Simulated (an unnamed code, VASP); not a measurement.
**Mg2Si: VASP beside the unnamed code**

```xyz
3
Lattice="0.0000 3.2572 3.2572 3.2572 0.0000 3.2572 3.2572 3.2572 0.0000" Properties=species:S:1:pos:R:3 pbc="T T T"
Mg    4.8858    4.8858    4.8858
Mg    1.6286    1.6286    1.6286
Si    0.0000    0.0000    0.0000
```

Alike in both runs: task single point; functional PBE; k mesh 10 × 10 × 10; occupations gaussian, width 0.01 eV; no spin polarisation.

|  | VASP | unnamed code |
| --- | --- | --- |
| version | VASP 6.6.1 | unnamed code |
| potentials or method | VASP PAW PBE potentials, release 64 (Mg, Si) | scalar-relativistic, plane waves, PAW |
| plane-wave cutoff (eV) | 600 | 420 |
| valence electrons in the cell | 8 | 24 |

```tsv
	VASP	unnamed code	unnamed code less VASP
gap on the k mesh at the Fermi level (eV)	0.29	0.30	+0.001
least direct gap on the mesh (eV)	1.43	1.44	+0.004
pressure (GPa)	-3.4	-3.3	+0.12
```

VASP's potentials hold 8 valence electrons a cell and the unnamed code's 24, so a difference there can come from the potentials and not from the codes.
